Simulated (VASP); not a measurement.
# ZrMo3C (P4mm) in VASP: single point with PBE

Aim: the single point of ZrMo3C with PBE.

Everything below comes from runs of VASP 6.6.1. Logs are shortened: lines on timing, memory, paths and dates and some standing lists are left out, and cuts for length are marked.

### 1 The cell of the first run

It takes space group P4mm (No. 99, tetragonal). The conventional cell has a = 3.547 Å, b = 3.547 Å, c = 7.054 Å, α = 90.00°, β = 90.00°, γ = 90.00°. Within 3.6 Å of Zr (site symmetry 4mm) lie 5 Mo at 2.71 to 2.88 Å and 4 Zr at 3.55 Å. Mo (site symmetry 2mm) has 2 C at 2.35 Å and 6 Mo at 2.51 to 2.73 Å and 2 Zr at 2.88 Å within 3.1 Å. Mo (site symmetry 4mm) has 4 C at 2.56 Å and 1 Zr at 2.71 Å and 4 Mo at 2.73 Å within 3.4 Å. Within 3.1 Å of C (site symmetry 4mm) lie 8 Mo at 2.35 to 2.56 Å.

The cell was generated, and may not be a known phase.

### 2 Single point, PBE

File INCAR:

```
SYSTEM = ZrMo3C
PREC = Accurate
ENCUT = 600
EDIFF = 1E-6
ISMEAR = 0
SIGMA = 0.2
LREAL = .FALSE.
LASPH = .TRUE.
NELM = 120
ALGO = Normal
ISIF = 2
LWAVE = .FALSE.
LCHARG = .FALSE.
GGA = PE
NBANDS = 37
GGA_COMPAT = .FALSE.
```

File KPOINTS:

```
Automatic mesh
0
G
  4 4 3
  0 0 0
```

File POSCAR:

```
ZrMo3C
1.0
    3.5466700946      0.0000000000      0.0000000000
    0.0000000000      3.5466700946      0.0000000000
    0.0000000000      0.0000000000      7.0537252471
Zr Mo C
1 3 1
Direct
    0.0000000000      0.0000000000      0.9615349801
    0.5000000000      0.0000000000      0.2832032368
    0.0000000000      0.5000000000      0.2832032368
    0.0000000000      0.0000000000      0.5774912507
    0.5000000000      0.5000000000      0.5027672855
```

Potentials or basis: VASP PAW PBE potentials, release 64 (Zr_sv, Mo_sv, C).

Run with:

```console
> cat potpaw_PBE.64/Zr_sv/POTCAR potpaw_PBE.64/Mo_sv/POTCAR potpaw_PBE.64/C/POTCAR > POTCAR
> mpirun -np 1 vasp_std > vasp.out
```

OUTCAR:

```text
SYSTEM = ZrMo3C
   PREC = Accurate
   ENCUT = 600
   EDIFF = 1E-6
   ISMEAR = 0
   LREAL = .FALSE.
   LASPH = .TRUE.
   NELM = 120
   ISIF = 2
   GGA = PE

 ion  position               nearest neighbor table
   1  0.000  0.000  0.962-   4 2.71   3 2.88   2 2.88   3 2.88   2 2.88
   2  0.500  0.000  0.283-   5 2.35   5 2.35   3 2.51   3 2.51   3 2.51   3 2.51   4 2.73   4 2.73
                             1 2.88   1 2.88
   3  0.000  0.500  0.283-   5 2.35   5 2.35   2 2.51   2 2.51   2 2.51   2 2.51   4 2.73   4 2.73
                             1 2.88   1 2.88
   4  0.000  0.000  0.577-   5 2.56   5 2.56   5 2.56   5 2.56   1 2.71   3 2.73   2 2.73   2 2.73
                             3 2.73
   5  0.500  0.500  0.503-   2 2.35   3 2.35   2 2.35   3 2.35   4 2.56   4 2.56   4 2.56   4 2.56

  LATTYP: Found a simple tetragonal cell.
 ALAT       =     3.5466700946
 C/A-ratio  =     1.9888303843

  Lattice vectors:

 A1 = (   3.5466700946,   0.0000000000,   0.0000000000)
 A2 = (   0.0000000000,   3.5466700946,   0.0000000000)
 A3 = (   0.0000000000,   0.0000000000,   7.0537252471)

Analysis of symmetry for initial positions (statically):
=====================================================================
 Subroutine PRICEL returns:
 Original cell was already a primitive cell.

 Routine SETGRP: Setting up the symmetry group for a
 simple tetragonal supercell.

 Subroutine GETGRP returns: Found  8 space group operations
 (whereof  8 operations were pure point group operations)
 out of a pool of 16 trial point group operations.

The static configuration has the point symmetry C_4v.

Analysis of symmetry for dynamics (positions and initial velocities):
=====================================================================
 Subroutine PRICEL returns:
 Original cell was already a primitive cell.

 Routine SETGRP: Setting up the symmetry group for a
 simple tetragonal supercell.

 Subroutine GETGRP returns: Found  8 space group operations
 (whereof  8 operations were pure point group operations)
 out of a pool of 16 trial point group operations.

The dynamic configuration has the point symmetry C_4v.

 Subroutine INISYM returns: Found  8 space group operations
 (whereof  8 operations are pure point group operations),
 and found     1 'primitive' translations

----------------------------------------------------------------------------------------

                                     Primitive cell

  volume of cell :      88.7279

  direct lattice vectors                    reciprocal lattice vectors
     3.546670095  0.000000000  0.000000000     0.281954615  0.000000000  0.000000000
     0.000000000  3.546670095  0.000000000     0.000000000  0.281954615  0.000000000
     0.000000000  0.000000000  7.053725247     0.000000000  0.000000000  0.141769060

  length of vectors
     3.546670095  3.546670095  7.053725247     0.281954615  0.281954615  0.141769060

  position of ions in fractional coordinates (direct lattice)
     0.000000000  0.000000000  0.961534980
     0.500000000  0.000000000  0.283203237
     0.000000000  0.500000000  0.283203237
     0.000000000  0.000000000  0.577491251
     0.500000000  0.500000000  0.502767285

  ion indices of the primitive-cell ions
   primitive index   ion index
                 1           1
                 2           2
                 3           3
                 4           4
                 5           5

----------------------------------------------------------------------------------------

 KPOINTS: Automatic mesh

Automatic generation of k-mesh.
 Grid dimensions read from file:
 generate k-points for:    4    4    3

 Generating k-lattice:

  Cartesian coordinates                     Fractional coordinates (reciprocal lattice)
     0.070488654  0.000000000  0.000000000     0.250000000  0.000000000  0.000000000
     0.000000000  0.070488654  0.000000000     0.000000000  0.250000000  0.000000000
     0.000000000  0.000000000  0.047256353     0.000000000  0.000000000  0.333333333

  Length of vectors
     0.070488654  0.070488654  0.047256353

  Shift w.r.t. Gamma in fractional coordinates (k-lattice)
     0.000000000  0.000000000  0.000000000

 Subroutine IBZKPT returns following result:
 ===========================================

 Found     12 irreducible k-points:

 Following reciprocal coordinates:
            Coordinates               Weight
  0.000000  0.000000  0.000000      1.000000
  0.250000  0.000000  0.000000      4.000000
  0.500000  0.000000  0.000000      2.000000
  0.250000  0.250000  0.000000      4.000000
  0.500000  0.250000  0.000000      4.000000
  0.500000  0.500000  0.000000      1.000000
  0.000000  0.000000  0.333333      2.000000
  0.250000  0.000000  0.333333      8.000000
  0.500000  0.000000  0.333333      4.000000
  0.250000  0.250000  0.333333      8.000000
  0.500000  0.250000  0.333333      8.000000
  0.500000  0.500000  0.333333      2.000000
   k-points           NKPTS =     12   k-points in BZ     NKDIM =     12   number of bands    NBANDS=     37
   number of dos      NEDOS =    301   number of ions     NIONS =      5
   total plane-waves  NPLWV =  43904
   dimension x,y,z NGX =    28 NGY =   28 NGZ =   56
   dimension x,y,z NGXF=    56 NGYF=   56 NGZF=  112
   ions per type =               1   3   1
   NGX,Y,Z   is equivalent  to a cutoff of  13.12, 13.12, 13.20 a.u.
   NGXF,Y,Z  is equivalent  to a cutoff of  26.25, 26.25, 26.40 a.u.
 SYSTEM =  ZrMo3C
   PREC   = accura    normal or accurate (medium, high low for compatibility)
   ISTART =      0    job   : 0-new  1-cont  2-samecut
   ICHARG =      2    charge: 1-file 2-atom 10-const
   ISPIN  =      1    spin polarized calculation?
   LNONCOLLINEAR =      F non collinear calculations
   LSORBIT =      F    spin-orbit coupling
   LASPH  =      T    aspherical Exc in radial PAW
   ENCUT  =  600.0 eV  44.10 Ry    6.64 a.u.   7.08  7.08 14.09*2*pi/ulx,y,z
   NELM   =    120;   NELMIN=  2; NELMDL= -5     # of ELM steps
   EDIFF  = 0.1E-05   stopping-criterion for ELM
   LREAL  =      F    real-space projection
   EDIFFG = 0.1E-04   stopping-criterion for IOM
   NSW    =      0    number of steps for IOM
   IBRION =     -1    ionic relax: 0-MD 1-quasi-New 2-CG
   NFREE  =      0    steps in history (QN), initial steepest desc. (CG)
   ISIF   =      2    stress and relaxation
   ISYM   =      2    0-nonsym 1-usesym 2-fastsym
   POTIM  = 0.5000    time-step for ionic-motion
   TEBEG  =    0.0;   TEEND  =   0.0 temperature during run
   PSTRESS=    0.0 pullay stress
   NELECT =      58.0000    total number of electrons
   NUPDOWN=      -1.0000    fix difference up-down
   EMIN   =  10.00;   EMAX   =-10.00  energy-range for DOS
   EFERMI =   0.00;   METHOD = LEGACY
   ISMEAR =     0;   SIGMA  =   0.20  broadening in eV -4-tet -1-fermi 0-gaus
   EFERMI_NEDOS =   21; number of points for ismear=-14 and -15
   IALGO  =     38    algorithm
   IMIX   =      4    mixing-type and parameters
     AMIX     =   0.40;   BMIX     =  1.00
     AMIX_MAG =   1.60;   BMIX_MAG =  1.00
  volume/ion in A,a.u.               =      17.75       119.75
  Fermi-wavevector in a.u.,A,eV,Ry     =   1.420793  2.684909 27.465435  2.018653
  Thomas-Fermi vector in A             =   2.541671
   LORBIT       =      0    0 simple, 1 ext, 2 COOP (PROOUT), +10 PAW based schemes
   GGA     = PE    functional components
   LHFCALC =     F    Hartree Fock is set to
   AEXX    =    0.0000 exact exchange contribution
   IVDW    =     0    specifies the selected vdW correction
   LEPSILON=     F    determine dielectric tensor
   LRPA    =     F    only Hartree local field effects (RPA)
 non-spin polarized calculation
 Gauss-broadening in eV      SIGMA  =   0.20
  energy-cutoff  :      600.00
  volume of cell :       88.73
 maximum number of plane-waves:      2980
   NGX = 15   NGY = 15   NGZ = 29

 number of electron      58.0000004 magnetization

 Free energy of the ion-electron system (eV)
  ---------------------------------------------------
  ext. energy  EPLUGINS =         0.00000000
  ---------------------------------------------------
  free energy    TOTEN  =       -45.31187258 eV

  energy without entropy =      -45.19942780  energy(sigma->0) =      -45.25565019

 E-fermi :   9.1503     XC(G=0): -11.6017

 val. band max:        9.0847310782   @ k =   0.2500   0.2500   0.0000
 cond. band min:       9.2065821686   @ k =   0.5000   0.2500   0.0000
 fundamental gap:      0.1218510904
 Fermi energy:         9.1503484845

 k-point     1 :       0.0000    0.0000    0.0000
  band No.  band energies     occupation
      1     -52.1953      2.00000
      2     -51.9371      2.00000
      3     -51.3900      2.00000
      4     -39.7048      2.00000
      5     -26.7854      2.00000
      6     -26.7854      2.00000
[... 29 lines left out ...]
     36      11.9986      0.00000
     37      12.3094      0.00000

 k-point     2 :       0.2500    0.0000    0.0000
  band No.  band energies     occupation
      1     -52.1812      2.00000
      2     -51.8660      2.00000
      3     -51.4748      2.00000
      4     -39.6984      2.00000
      5     -26.6325      2.00000
      6     -26.5843      2.00000
[... 29 lines left out ...]
     36      11.9208      0.00000
     37      12.2593      0.00000

 k-point     3 :       0.5000    0.0000    0.0000
  band No.  band energies     occupation
      1     -52.1699      2.00000
      2     -51.6795      2.00000
      3     -51.6725      2.00000
      4     -39.6919      2.00000
      5     -26.4786      2.00000
      6     -26.4118      2.00000
[... 29 lines left out ...]
     36      10.8920      0.00000
     37      11.5207      0.00000
[... 281 lines left out ...]
 k-point    11 :       0.5000    0.2500    0.3333
  band No.  band energies     occupation
      1     -52.1645      2.00000
      2     -51.6756      2.00000
      3     -51.6721      2.00000
      4     -39.6856      2.00000
      5     -26.8679      2.00000
      6     -26.7422      2.00000
[... 29 lines left out ...]
     36      11.3548      0.00000
     37      12.2947      0.00000

 k-point    12 :       0.5000    0.5000    0.3333
  band No.  band energies     occupation
      1     -52.1591      2.00000
      2     -51.6718      2.00000
      3     -51.6718      2.00000
      4     -39.6793      2.00000
      5     -27.1577      2.00000
      6     -27.0516      2.00000
[... 29 lines left out ...]
     36      12.0067      0.00000
     37      12.0377      0.00000

------------------------ aborting loop because EDIFF is reached ----------------------------------------

  FORCE on cell =-STRESS in cart. coord.  units (eV):
  Direction    XX          YY          ZZ          XY          YZ          ZX
  --------------------------------------------------------------------------------------
  -------------------------------------------------------------------------------------
  Total        0.0927632      0.0927632      0.0784068      0.0000000      0.0000000      0.0000000
  in kB        1.6750440      1.6750440      1.4158074      0.0000000      0.0000000      0.0000000
  external PRESSURE =       1.5886318 kB  Pullay stress =       0.0000000 kB

 VOLUME and BASIS-vectors are now :
 -----------------------------------------------------------------------------
  energy-cutoff  :      600.00
  volume of cell :       88.73
      direct lattice vectors                 reciprocal lattice vectors
     3.546670095  0.000000000  0.000000000     0.281954615  0.000000000  0.000000000
     0.000000000  3.546670095  0.000000000     0.000000000  0.281954615  0.000000000
     0.000000000  0.000000000  7.053725247     0.000000000  0.000000000  0.141769060

 POSITION                                       TOTAL-FORCE (eV/Angst)
 -----------------------------------------------------------------------------------
      0.00000      0.00000      6.78240         0.000000     -0.000000      0.036497
      1.77334      0.00000      1.99764         0.000000      0.000000     -0.026064
      0.00000      1.77334      1.99764         0.000000      0.000000     -0.026064
      0.00000      0.00000      4.07346        -0.000000      0.000000     -0.007345
      1.77334      1.77334      3.54638         0.000000      0.000000      0.022976
 -----------------------------------------------------------------------------------
    total drift:                               -0.000000     -0.000000      0.000711

  FREE ENERGIE OF THE ION-ELECTRON SYSTEM (eV)
  ---------------------------------------------------
  free  energy   TOTEN  =       -45.3118725782 eV

  energy  without entropy=      -45.1994277997  energy(sigma->0) =      -45.25565019
```

Run time: 59 s. Hardware: 1 thread of Intel Xeon 8481C, shared host; peak memory 0.21 GiB.

What came out:

* Free energy: -45.3119 eV
* Pressure: 0.2 GPa
* Largest force: 0.036 eV/Å
* Band gap on the k mesh: zero (bands 29 and 30 overlap by 0.48 eV)

Forces in eV/Å, atoms in the order of the input:
```
Zr   0.000  0.000  0.036
Mo   0.000  0.000 -0.026
Mo   0.000  0.000 -0.026
Mo   0.000  0.000 -0.007
C    0.000  0.000  0.023
```

Caveat: the k points lie up to 0.44 Å⁻¹ apart.

The gap in the log of VASP goes by the Fermi energy; the results here count the filled bands.